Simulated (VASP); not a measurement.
# I in VASP: further runs

The runs below take I through single point, with r2SCAN, revPBE+D4.

Everything below comes from runs of VASP 6.6.1. Logs are shortened: lines on timing, memory, paths and dates and some standing lists are left out, and cuts for length are marked.

## (1) The cell of the first run

It takes space group Fmmm (No. 69, orthorhombic). Conventional cell: a = 4.124 Å, b = 4.220 Å, c = 5.545 Å, α = 90.00°, β = 90.00°, γ = 90.00°. I (site symmetry mmm) has 12 I at 2.95 to 3.48 Å within 3.9 Å.

## (2) Single point, r2SCAN

POSCAR reads:

```
I
1.0
    0.0000000000      2.1098731480      2.7725179840
    2.0620486530      0.0000000000      2.7725179840
    2.0620486530      2.1098731480      0.0000000000
I
1
Direct
    0.0000000000      0.0000000000      0.0000000000
```

INCAR.step1 reads:

```
SYSTEM = I
ALGO     = Normal         ! electronic algorithm
EDIFF    = 1E-5           ! SCF threshold, eV
ENCUT    = 550            ! plane-wave cutoff, eV
GGA      = PE             ! functional
GGA_COMPAT= .FALSE.      
ISMEAR   = -1             ! smearing method
LASPH    = .TRUE.         ! aspherical terms in the spheres
LCHARG   = .FALSE.        ! write CHGCAR
LREAL    = .FALSE.        ! projectors in reciprocal space
LWAVE    = .TRUE.         ! write WAVECAR
NBANDS   = 10             ! bands
NELM     = 120            ! most SCF steps
PREC     = Accurate       ! precision mode
SIGMA    = 0.05           ! smearing width, eV
```

INCAR.step2 reads:

```
SYSTEM = I
ALGO     = Normal         ! electronic algorithm
EDIFF    = 1E-6           ! SCF threshold, eV
ENCUT    = 550            ! plane-wave cutoff, eV
GGA_COMPAT= .FALSE.      
ISIF     = 2              ! what is computed and relaxed
ISMEAR   = -1             ! smearing method
ISTART   = 1            
LASPH    = .TRUE.         ! aspherical terms in the spheres
LCHARG   = .FALSE.        ! write CHGCAR
LMIXTAU  = .TRUE.       
LREAL    = .FALSE.        ! projectors in reciprocal space
LWAVE    = .FALSE.        ! write WAVECAR
METAGGA  = R2SCAN         ! meta-GGA
NBANDS   = 10             ! bands
NELM     = 120            ! most SCF steps
PREC     = Accurate       ! precision mode
SIGMA    = 0.05           ! smearing width, eV
```

KPOINTS reads:

```
k-points
0
G
  9 9 9
  0 0 0
```

Potentials or basis: VASP PAW PBE potentials, release 64 (I).

Run with:

```
cat potpaw_PBE.64/I/POTCAR > POTCAR
cp INCAR.step1 INCAR
mpirun -np 1 vasp_std > vasp.out
cp INCAR.step2 INCAR
mpirun -np 1 vasp_std > vasp.out
```

OUTCAR:

```text
SYSTEM = I
   EDIFF = 1E-6
   ENCUT = 550
   ISIF = 2
   ISMEAR = -1
   ISTART = 1
   LASPH = .TRUE.
   LREAL = .FALSE.
   METAGGA = R2SCAN
   NELM = 120
   PREC = Accurate

 ion  position               nearest neighbor table
   1  0.000  0.000  0.000-

  LATTYP: Found a face centered orthorhombic cell.
 ALAT       =     4.1240973060
 B/A-ratio  =     1.0231927093
 C/A-ratio  =     1.3445453772

  Lattice vectors:

 A1 = (   0.0000000000,   2.1098731480,   2.7725179840)
 A2 = (   2.0620486530,   0.0000000000,   2.7725179840)
 A3 = (   2.0620486530,   2.1098731480,   0.0000000000)

Analysis of symmetry for initial positions (statically):
=====================================================================
 Subroutine PRICEL returns:
 Original cell was already a primitive cell.

 Routine SETGRP: Setting up the symmetry group for a
 face centered orthorhombic supercell.

 Subroutine GETGRP returns: Found  8 space group operations
 (whereof  8 operations were pure point group operations)
 out of a pool of  8 trial point group operations.

The static configuration has the point symmetry D_2h.

Analysis of symmetry for dynamics (positions and initial velocities):
=====================================================================
 Subroutine PRICEL returns:
 Original cell was already a primitive cell.

 Routine SETGRP: Setting up the symmetry group for a
 face centered orthorhombic supercell.

 Subroutine GETGRP returns: Found  8 space group operations
 (whereof  8 operations were pure point group operations)
 out of a pool of  8 trial point group operations.

The dynamic configuration has the point symmetry D_2h.

 Subroutine INISYM returns: Found  8 space group operations
 (whereof  8 operations are pure point group operations),
 and found     1 'primitive' translations

----------------------------------------------------------------------------------------

                                     Primitive cell

  volume of cell :      24.1246

  direct lattice vectors                    reciprocal lattice vectors
     0.000000000  2.109873148  2.772517984    -0.242477305  0.236981072  0.180341481
     2.062048653  0.000000000  2.772517984     0.242477305 -0.236981072  0.180341481
     2.062048653  2.109873148  0.000000000     0.242477305  0.236981072 -0.180341481

  length of vectors
     3.484023633  3.455271425  2.950188019     0.384029064  0.384029064  0.384029064

[... 81 lines left out ...]
   NSW    =      0    number of steps for IOM
   IBRION =     -1    ionic relax: 0-MD 1-quasi-New 2-CG
   NFREE  =      0    steps in history (QN), initial steepest desc. (CG)
   ISIF   =      2    stress and relaxation
   ISYM   =      2    0-nonsym 1-usesym 2-fastsym
   POTIM  = 0.5000    time-step for ionic-motion
   TEBEG  =    0.0;   TEEND  =   0.0 temperature during run
   PSTRESS=    0.0 pullay stress
   NELECT =       7.0000    total number of electrons
   NUPDOWN=      -1.0000    fix difference up-down
   EMIN   =  10.00;   EMAX   =-10.00  energy-range for DOS
   EFERMI =   0.00;   METHOD = LEGACY
   ISMEAR =    -1;   SIGMA  =   0.05  broadening in eV -4-tet -1-fermi 0-gaus
   EFERMI_NEDOS =   21; number of points for ismear=-14 and -15
   IALGO  =     38    algorithm
   IMIX   =      4    mixing-type and parameters
     AMIX     =   0.40;   BMIX     =  1.00
     AMIX_MAG =   1.60;   BMIX_MAG =  1.00
  volume/ion in A,a.u.               =      24.12       162.80
  Fermi-wavevector in a.u.,A,eV,Ry     =   1.083813  2.048109 15.982088  1.174650
  Thomas-Fermi vector in A             =   2.219888
   LORBIT       =      0    0 simple, 1 ext, 2 COOP (PROOUT), +10 PAW based schemes
   METAGGA = R2SCAN    functional components
   LHFCALC =     F    Hartree Fock is set to
   AEXX    =    0.0000 exact exchange contribution
   IVDW    =     0    specifies the selected vdW correction
   LEPSILON=     F    determine dielectric tensor
   LRPA    =     F    only Hartree local field effects (RPA)
 non-spin polarized calculation
  energy-cutoff  :      550.00
  volume of cell :       24.12
 maximum number of plane-waves:       721
   NGX = 13   NGY = 13   NGZ = 11

 number of electron       7.0000000 magnetization

 Free energy of the ion-electron system (eV)
  ---------------------------------------------------
  ext. energy  EPLUGINS =         0.00000000
  ---------------------------------------------------
  free energy    TOTEN  =       -23.53160910 eV

  energy without entropy =      -23.52808540  energy(sigma->0) =      -23.52984725

 E-fermi :  10.3218     XC(G=0): -11.3452

 val. band max:       10.2344998008   @ k =   0.2222   0.1111  -0.0000
 cond. band min:      10.3229638481   @ k =   0.4444   0.4444   0.0000
 fundamental gap:      0.0884640472
 Fermi energy:        10.3217797786

 k-point     1 :       0.0000    0.0000    0.0000
  band No.  band energies     occupation
      1      -7.3806      2.00000
      2      10.5294      0.03099
      3      12.3975      0.00000
      4      12.5050      0.00000
      5      18.4198      0.00000
      6      18.6249      0.00000
      7      21.9058      0.00000
      8      21.9780      0.00000
      9      22.0729      0.00000
     10      22.5436      0.00000
[... 287 lines left out ...]
 k-point    24 :       0.4444    0.4444    0.0000
  band No.  band energies     occupation
      1      -5.1011      2.00000
      2       2.4004      2.00000
      3      10.3230      0.98816
      4      10.4880      0.06951
      5      15.8732      0.00000
      6      16.8400      0.00000
      7      30.0215      0.00000
      8      30.0820      0.00000
      9      30.9569      0.00000
     10      31.2121      0.00000

 [... further k-points ...]

------------------------ aborting loop because EDIFF is reached ----------------------------------------

  FORCE on cell =-STRESS in cart. coord.  units (eV):
  Direction    XX          YY          ZZ          XY          YZ          ZX
  --------------------------------------------------------------------------------------
  -------------------------------------------------------------------------------------
  Total        4.4987852      4.4939226      4.4932096     -0.0000000      0.0000000      0.0000000
  in kB      298.7763546    298.4534099    298.4060638     -0.0000000      0.0000000      0.0000000
  external PRESSURE =     298.5452761 kB  Pullay stress =       0.0000000 kB

 VOLUME and BASIS-vectors are now :
 -----------------------------------------------------------------------------
  energy-cutoff  :      550.00
  volume of cell :       24.12
      direct lattice vectors                 reciprocal lattice vectors
     0.000000000  2.109873148  2.772517984    -0.242477305  0.236981072  0.180341481
     2.062048653  0.000000000  2.772517984     0.242477305 -0.236981072  0.180341481
     2.062048653  2.109873148  0.000000000     0.242477305  0.236981072 -0.180341481

 POSITION                                       TOTAL-FORCE (eV/Angst)
 -----------------------------------------------------------------------------------
      0.00000      0.00000      0.00000        -0.000000     -0.000000      0.000000
 -----------------------------------------------------------------------------------
    total drift:                                0.000000      0.000000      0.000000

  FREE ENERGIE OF THE ION-ELECTRON SYSTEM (eV)
  ---------------------------------------------------
  free  energy   TOTEN  =       -23.5316091041 eV

  energy  without entropy=      -23.5280853972  energy(sigma->0) =      -23.52984725
```

OSZICAR.step1:

```text
N       E                     dE             d eps       ncg     rms          rms(c)
DAV:   1     0.207042722434E+02    0.20704E+02   -0.28682E+03  2500   0.551E+02
DAV:   2     0.893133913818E-01   -0.20615E+02   -0.19947E+02  3380   0.931E+01
DAV:   3    -0.563642997908E+00   -0.65296E+00   -0.64915E+00  3276   0.157E+01
DAV:   4    -0.567490159292E+00   -0.38472E-02   -0.38466E-02  3260   0.141E+00
DAV:   5    -0.567524756423E+00   -0.34597E-04   -0.34596E-04  3178   0.112E-01    0.102E+01
DAV:   6    -0.553646818717E+00    0.13878E-01   -0.10892E-02  2926   0.546E-01    0.620E+00
DAV:   7    -0.549469824393E+00    0.41770E-02   -0.20564E-02  2886   0.769E-01    0.136E-01
DAV:   8    -0.549337766083E+00    0.13206E-03   -0.15743E-03  2822   0.245E-01    0.435E-02
DAV:   9    -0.549339348961E+00   -0.15829E-05   -0.29650E-05  3194   0.373E-02
   1 F= -.54933935E+00 E0= -.54763699E+00  d E =-.340473E-02
```

Run time: 2 min. Hardware: 1 thread of Intel Xeon Platinum 8259CL at 2.50GHz (Skylake/Cascade Lake), shared host; peak memory 0.18 GiB.

What came out:

- Free energy: -23.5316 eV
- Pressure: 29.9 GPa
- Band gap on the k mesh: zero (an odd number of electrons rules out a gap without spin polarisation)

Levels at points of the mesh, in eV from the Fermi level:
```csv
k point,band 1,band 2,band 3,band 4,band 5,band 6,band 7,band 8,band 9
"(0.00, 0.00, 0.00)",-17.70,0.21,2.08,2.18,8.10,8.30,11.58,11.66,11.75
```

Caveat: the cell stands under pressure; the PAW data sets were made with another functional, which shifts forces and pressure a little; spin-orbit coupling is left out, which moves the levels of the heavy elements; an odd number of electrons without spin polarisation forces a metal; a magnetic or distorted state may lie lower.

(Part 1 of 2 ends here.)

The gap in the log of VASP goes by the Fermi energy; the results here count the filled bands.